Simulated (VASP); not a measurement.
# BN in VASP: further runs

The runs below take BN through single point, molecular dynamics, with PBE.

Program: VASP 6.6.1. These are calculated values, not measurements. Logs are shortened: lines on timing, memory, paths and dates and some standing lists are left out, and cuts for length are marked.

## (1) The cell of the first run

The cell holds a slab with vacuum, 18 atoms: a = 7.530 Å, b = 7.530 Å, c = 13.000 Å, α = 90.00°, β = 90.00°, γ = 120.00°.

## (2) Single point, PBE

INCAR reads:

```
SYSTEM = BN
PREC = Accurate
ENCUT = 520
EDIFF = 1E-6
ISMEAR = -1
SIGMA = 0.05
LREAL = Auto
LASPH = .TRUE.
NELM = 100
ALGO = Normal
ISIF = 2
LWAVE = .FALSE.
LCHARG = .FALSE.
GGA = PE
NBANDS = 51
```

KPOINTS reads:

```
Automatic mesh
0
G
  2 2 1
  0 0 0
```

POSCAR reads:

```
BN
1.0
    7.5300000000      0.0000000000      0.0000000000
   -3.7650000000      6.5211710000      0.0000000000
    0.0000000000      0.0000000000     13.0000000000
B N
9 9
Direct
    0.0138172028      0.0114856672      0.0818230769
   -0.0124732724      0.3241902413      0.0773769231
   -0.0078664792      0.6612922740      0.0763692308
    0.3348605182     -0.0014874629      0.0701076923
    0.3422744806      0.3451067301      0.0870153846
    0.3230585950      0.6655859814      0.0838461538
    0.6735574059     -0.0018094910      0.0748846154
    0.6668219047      0.3339890949      0.0713538462
    0.6642625824      0.6658160015      0.0790000000
    0.2190032375      0.1263730088      0.0745230769
    0.2219833650      0.4514833302      0.0724769231
    0.2103948728      0.7732200244      0.0758230769
    0.5590697432      0.1045671092      0.0823000000
    0.5626819379      0.4537835306      0.0816461538
    0.5505760177      0.7685889543      0.0716307692
    0.8964682068      0.1000280471      0.0774461538
    0.8800012782      0.4341858234      0.0711230769
    0.9011417415      0.7845676796      0.0780384615
```

Potentials or basis: VASP PAW PBE potentials, release 64 (B, N).

Started as:

```bash
$ cat potpaw_PBE.64/B/POTCAR potpaw_PBE.64/N/POTCAR > POTCAR
$ mpirun -np 1 vasp_std > vasp.out
```

OUTCAR:

```text
SYSTEM = BN
   PREC = Accurate
   ENCUT = 520
   EDIFF = 1E-6
   ISMEAR = -1
   LREAL = Auto
   LASPH = .TRUE.
   NELM = 100
   ISIF = 2
   GGA = PE

 ion  position               nearest neighbor table
   1  0.014  0.011  0.082-  10 1.34  16 1.35  18 1.48
   2  0.988  0.324  0.077-  17 1.42  16 1.47  11 1.53
   3  0.992  0.661  0.076-  18 1.40  12 1.42  17 1.48
   4  0.335  0.999  0.070-  13 1.47  12 1.47  10 1.59
   5  0.342  0.345  0.087-  14 1.44  10 1.44  11 1.49
   6  0.323  0.666  0.084-  11 1.40  12 1.44  15 1.49
[... 10 lines left out ...]
  17  0.880  0.434  0.071-   8 1.39   2 1.42   3 1.48
  18  0.901  0.785  0.078-   3 1.40   1 1.48   9 1.54

  LATTYP: Found a hexagonal cell.
 ALAT       =     7.5300000000
 C/A-ratio  =     1.7264276228

  Lattice vectors:

 A1 = (   7.5300000000,   0.0000000000,   0.0000000000)
 A2 = (  -3.7650000000,   6.5211710000,   0.0000000000)
 A3 = (   0.0000000000,   0.0000000000,  13.0000000000)

Analysis of symmetry for initial positions (statically):
=====================================================================
 Subroutine PRICEL returns:
 Original cell was already a primitive cell.

 Routine SETGRP: Setting up the symmetry group for a
 hexagonal supercell.

 Subroutine GETGRP returns: Found  1 space group operations
 (whereof  1 operations were pure point group operations)
 out of a pool of 24 trial point group operations.

The static configuration has the point symmetry C_1 .

Analysis of symmetry for dynamics (positions and initial velocities):
=====================================================================
 Subroutine PRICEL returns:
 Original cell was already a primitive cell.

 Routine SETGRP: Setting up the symmetry group for a
 hexagonal supercell.

 Subroutine GETGRP returns: Found  1 space group operations
 (whereof  1 operations were pure point group operations)
 out of a pool of 24 trial point group operations.

The dynamic configuration has the point symmetry C_1 .

 Subroutine INISYM returns: Found  1 space group operations
 (whereof  1 operations are pure point group operations),
 and found     1 'primitive' translations

----------------------------------------------------------------------------------------

                                     Primitive cell

  volume of cell :     638.3574

  direct lattice vectors                    reciprocal lattice vectors
     7.530000000  0.000000000  0.000000000     0.132802125  0.076673346  0.000000000
    -3.765000000  6.521171000  0.000000000     0.000000000  0.153346692  0.000000000
     0.000000000  0.000000000 13.000000000     0.000000000  0.000000000  0.076923077

  length of vectors
     7.530000000  7.529999748 13.000000000     0.153346687  0.153346692  0.076923077

  position of ions in fractional coordinates (direct lattice)
     0.013817203  0.011485667  0.081823077
     0.987526728  0.324190241  0.077376923
     0.992133521  0.661292274  0.076369231
     0.334860518  0.998512537  0.070107692
     0.342274481  0.345106730  0.087015385
     0.323058595  0.665585981  0.083846154
[... 10 lines left out ...]
     0.880001278  0.434185823  0.071123077
     0.901141741  0.784567680  0.078038462

  ion indices of the primitive-cell ions
   primitive index   ion index
                 1           1
                 2           2
                 3           3
                 4           4
                 5           5
                 6           6
[... 10 lines left out ...]
                17          17
                18          18

----------------------------------------------------------------------------------------

 KPOINTS: Automatic mesh

Automatic generation of k-mesh.
 Grid dimensions read from file:
 generate k-points for:    2    2    1

 Generating k-lattice:

  Cartesian coordinates                     Fractional coordinates (reciprocal lattice)
     0.066401062  0.038336673  0.000000000     0.500000000  0.000000000  0.000000000
     0.000000000  0.076673346  0.000000000     0.000000000  0.500000000  0.000000000
     0.000000000  0.000000000  0.076923077     0.000000000  0.000000000  1.000000000

  Length of vectors
     0.076673343  0.076673346  0.076923077

  Shift w.r.t. Gamma in fractional coordinates (k-lattice)
     0.000000000  0.000000000  0.000000000

 Subroutine IBZKPT returns following result:
 ===========================================

 Found      4 irreducible k-points:

 Following reciprocal coordinates:
            Coordinates               Weight
  0.000000  0.000000  0.000000      1.000000
  0.500000  0.000000  0.000000      1.000000
  0.000000  0.500000  0.000000      1.000000
  0.500000  0.500000  0.000000      1.000000
   k-points           NKPTS =      4   k-points in BZ     NKDIM =      4   number of bands    NBANDS=     51
   number of dos      NEDOS =    301   number of ions     NIONS =     18
   total plane-waves  NPLWV = 307328
   dimension x,y,z NGX =    56 NGY =   56 NGZ =   98
   dimension x,y,z NGXF=   112 NGYF=  112 NGZF=  196
   ions per type =               9   9
   NGX,Y,Z   is equivalent  to a cutoff of  12.36, 12.36, 12.53 a.u.
   NGXF,Y,Z  is equivalent  to a cutoff of  24.73, 24.73, 25.06 a.u.
 SYSTEM =  BN
   PREC   = accura    normal or accurate (medium, high low for compatibility)
   ISTART =      0    job   : 0-new  1-cont  2-samecut
   ICHARG =      2    charge: 1-file 2-atom 10-const
   ISPIN  =      1    spin polarized calculation?
   LNONCOLLINEAR =      F non collinear calculations
   LSORBIT =      F    spin-orbit coupling
   LASPH  =      T    aspherical Exc in radial PAW
   ENCUT  =  520.0 eV  38.22 Ry    6.18 a.u.  14.00 14.00 24.17*2*pi/ulx,y,z
   NELM   =    100;   NELMIN=  2; NELMDL= -5     # of ELM steps
   EDIFF  = 0.1E-05   stopping-criterion for ELM
   LREAL  =      T    real-space projection
   EDIFFG = 0.1E-04   stopping-criterion for IOM
   NSW    =      0    number of steps for IOM
   IBRION =     -1    ionic relax: 0-MD 1-quasi-New 2-CG
   NFREE  =      0    steps in history (QN), initial steepest desc. (CG)
   ISIF   =      2    stress and relaxation
   ISYM   =      2    0-nonsym 1-usesym 2-fastsym
   POTIM  = 0.5000    time-step for ionic-motion
   TEBEG  =    0.0;   TEEND  =   0.0 temperature during run
   PSTRESS=    0.0 pullay stress
   NELECT =      72.0000    total number of electrons
   NUPDOWN=      -1.0000    fix difference up-down
   EMIN   =  10.00;   EMAX   =-10.00  energy-range for DOS
   EFERMI =   0.00;   METHOD = LEGACY
   ISMEAR =    -1;   SIGMA  =   0.05  broadening in eV -4-tet -1-fermi 0-gaus
   EFERMI_NEDOS =   21; number of points for ismear=-14 and -15
   IALGO  =     38    algorithm
   IMIX   =      4    mixing-type and parameters
     AMIX     =   0.40;   BMIX     =  1.00
     AMIX_MAG =   1.60;   BMIX_MAG =  1.00
  volume/ion in A,a.u.               =      35.46       239.32
  Fermi-wavevector in a.u.,A,eV,Ry     =   0.790978  1.494732  8.512431  0.625646
  Thomas-Fermi vector in A             =   1.896427
   LORBIT       =      0    0 simple, 1 ext, 2 COOP (PROOUT), +10 PAW based schemes
   GGA     = PE    functional components
   LHFCALC =     F    Hartree Fock is set to
   AEXX    =    0.0000 exact exchange contribution
   IVDW    =     0    specifies the selected vdW correction
   LEPSILON=     F    determine dielectric tensor
   LRPA    =     F    only Hartree local field effects (RPA)
 non-spin polarized calculation
  energy-cutoff  :      520.00
  volume of cell :      638.36
 maximum number of plane-waves:     17178
   NGX = 29   NGY = 29   NGZ = 49

 number of electron      71.9999996 magnetization

 Free energy of the ion-electron system (eV)
  ---------------------------------------------------
  ext. energy  EPLUGINS =         0.00000000
  ---------------------------------------------------
  free energy    TOTEN  =      -156.25691095 eV

  energy without entropy =     -156.25691095  energy(sigma->0) =     -156.25691095

 E-fermi :  -2.4102     XC(G=0):  -3.2186

 val. band max:       -3.6080546093   @ k =   0.0000   0.0000   0.0000
 cond. band min:       0.6743949582   @ k =   0.0000   0.0000   0.0000
 fundamental gap:      4.2824495675
 Fermi energy:        -2.4102026491

 k-point     1 :       0.0000    0.0000    0.0000
  band No.  band energies     occupation
      1     -21.4017      2.00000
      2     -19.8645      2.00000
      3     -19.6920      2.00000
      4     -19.5578      2.00000
      5     -19.3221      2.00000
      6     -19.1772      2.00000
[... 40 lines left out ...]
     47       3.5489      0.00000
     48       4.1428      0.00000

 k-point     2 :       0.5000    0.0000    0.0000
  band No.  band energies     occupation
      1     -20.9758      2.00000
      2     -20.7918      2.00000
      3     -20.0487      2.00000
      4     -19.7781      2.00000
      5     -18.6044      2.00000
      6     -18.5551      2.00000
[... 40 lines left out ...]
     47       3.4843      0.00000
     48       3.5363      0.00000

 k-point     3 :       0.0000    0.5000    0.0000
  band No.  band energies     occupation
      1     -20.9850      2.00000
      2     -20.7859      2.00000
      3     -19.9521      2.00000
      4     -19.8788      2.00000
      5     -18.6578      2.00000
      6     -18.5343      2.00000
[... 40 lines left out ...]
     47       3.5053      0.00000
     48       3.5415      0.00000

 k-point     4 :       0.5000    0.5000    0.0000
  band No.  band energies     occupation
      1     -20.9059      2.00000
      2     -20.8839      2.00000
      3     -20.0646      2.00000
      4     -19.6746      2.00000
      5     -18.8218      2.00000
      6     -18.4780      2.00000
[... 40 lines left out ...]
     47       3.5417      0.00000
     48       3.5692      0.00000
 [bands above 48 left out]

------------------------ aborting loop because EDIFF is reached ----------------------------------------

  FORCE on cell =-STRESS in cart. coord.  units (eV):
  Direction    XX          YY          ZZ          XY          YZ          ZX
  --------------------------------------------------------------------------------------
  -------------------------------------------------------------------------------------
  Total        5.8028585      2.1797620     -1.1971734     -0.3784511     -0.2655881     -0.1888626
  in kB       14.5642675      5.4708619     -3.0047180     -0.9498530     -0.6665845     -0.4740155
  external PRESSURE =       5.6768038 kB  Pullay stress =       0.0000000 kB

 VOLUME and BASIS-vectors are now :
 -----------------------------------------------------------------------------
  energy-cutoff  :      520.00
  volume of cell :      638.36
      direct lattice vectors                 reciprocal lattice vectors
     7.530000000  0.000000000  0.000000000     0.132802125  0.076673346  0.000000000
    -3.765000000  6.521171000  0.000000000     0.000000000  0.153346692  0.000000000
     0.000000000  0.000000000 13.000000000     0.000000000  0.000000000  0.076923077

 POSITION                                       TOTAL-FORCE (eV/Angst)
 -----------------------------------------------------------------------------------
      0.06080      0.07490      1.06370        -0.119218     -4.299473     -0.685619
      6.21550      2.11410      1.00590         3.045688      0.602403     -0.701077
      4.98100      4.31240      0.99280         0.399084     -0.048029     -0.310418
     -1.23790      6.51147      0.91140        -1.515276      0.471493      1.484986
      1.27800      2.25050      1.13120        -1.933046     -0.044799     -1.986759
     -0.07330      4.34040      1.09000         1.420039      0.809952     -1.900045
[... 10 lines left out ...]
      4.99170      2.83140      0.92460         0.630493      1.665531      0.062496
      3.83170      5.11630      1.01450        -2.931635     -1.058352      0.277088
 -----------------------------------------------------------------------------------
    total drift:                                0.002660     -0.002120      0.001537

  FREE ENERGIE OF THE ION-ELECTRON SYSTEM (eV)
  ---------------------------------------------------
  free  energy   TOTEN  =      -156.2569109463 eV

  energy  without entropy=     -156.2569109463  energy(sigma->0) =     -156.25691095
```

Run time: 8.9 min. Hardware: 1 thread of AMD EPYC, shared host; peak memory 0.59 GiB.

What came out:

```
Free energy            : -156.2569 eV
Largest force          : 6.937 eV/Å
Band gap on the k mesh : 4.28 eV
```

Forces in eV/Å, atoms in the order of the input:
```
B   -0.119 -4.299 -0.686
B    3.046  0.602 -0.701
B    0.399 -0.048 -0.310
B   -1.515  0.471  1.485
B   -1.933 -0.045 -1.987
B    1.420  0.810 -1.900
B   -0.024 -2.064  0.366
B   -1.141 -1.556  1.454
B    1.975  2.661 -0.410
N    6.924 -0.200  0.369
N   -0.582 -2.448  1.930
N    1.756  1.635  0.171
N   -1.607  1.263 -1.446
N    0.421 -3.086  0.097
N   -1.176  2.389  0.998
N   -5.541  3.307  0.230
N    0.630  1.666  0.062
N   -2.932 -1.058  0.277
```

Levels at points of the mesh, in eV from the valence-band top:
```tsv
k point	band 34	band 35	band 36	band 37	band 38	band 39
(0.00, 0.00, 0.00)	-1.23	-0.19	0.00	4.28	4.39	4.56
(0.50, 0.00, 0.00)	-1.14	-1.06	-0.77	4.45	4.72	5.14
(0.00, 0.50, 0.00)	-1.15	-0.93	-0.83	4.45	4.85	5.10
(0.50, 0.50, 0.00)	-1.20	-0.89	-0.79	4.32	4.88	5.01
```

Caveat: the k points lie up to 0.48 Å⁻¹ apart; the atoms stand as in a frame of molecular dynamics.

(Part 1 of 2 ends here.)
